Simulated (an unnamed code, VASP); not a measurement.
One calculation of WC, two programs

Contents of INCAR:

```
  PREC = Accurate
  ENCUT = 1300
  EDIFF = 1E-6
  ISMEAR = -1
  SIGMA = 0.1
  LREAL = F
  LASPH = T
  NELM = 120
  ALGO = Normal
  ISIF = 2
  LWAVE = F
  LCHARG = F
  GGA = PE
  NBANDS = 16
  GGA_COMPAT = F
```

File KPOINTS:

```
Automatic mesh
0
Gamma
  8 8 7
```

Contents of POSCAR:

```
WC
1.0
    2.8177400000      0.0002800000      0.0398600000
   -1.4086300000      2.5900600000     -0.0575100000
    0.0389000000     -0.0423500000      2.9543600000
W C
1 1
Direct
    0.0075795337      0.0135023154     -0.0013130815
    0.6785300000      0.3358700000      0.4501900000
```

Input for the unnamed code:

```yaml
crystal:
  lattice:
    - [2.81774, 0.00028, 0.03986]
    - [-1.40863, 2.59006, -0.05751]
    - [0.0389, -0.04235, 2.95436]
  atoms:
    - { symbol: W, position: [0.007579533728554581, 0.013502315440786571, -0.0013130814638096068] }
    - { symbol: C, position: [0.67853, 0.33587, 0.45019] }
basis:
  ecutwfc: 540.0
  xc_grid: 2
kpoints:
  mp_grid:
    grid: [8, 8, 7]
hamiltonian:
  xc: pbe
scf:
  convergence:
    dr2_threshold: 1.0e-09
  occupations:
    method: fermi_dirac
    width: 0.1
output:
  forces: true
  stress: true
```

Alike in both runs: task single point; functional PBE; k mesh 8 × 8 × 7; occupations fermi-dirac, width 0.1 eV; no spin polarisation.

```csv
,VASP,unnamed code
version,VASP 6.6.1,unnamed code
potentials or method,"VASP PAW PBE potentials, release 64 (W_sv, C_h), cutoff 1300 eV","plane waves, PAW"
valence electrons in the cell,18,18
```

|  | VASP | unnamed code | unnamed code less VASP |
| --- | --- | --- | --- |
| pressure (GPa) | -2.6 | -3.5 | -0.93 |
| traceless stress, the component that is largest in VASP (GPa) | 26.50 | 26.48 | -0.023 |
| rms of the force components (eV/Å) | 1.168 | 1.160 | -0.0082 |

Atom by atom the forces differ by 0.009 eV/Å (rms over components). The unnamed code's warnings: stress scf threshold loose.

Neither program's run includes spin-orbit coupling.
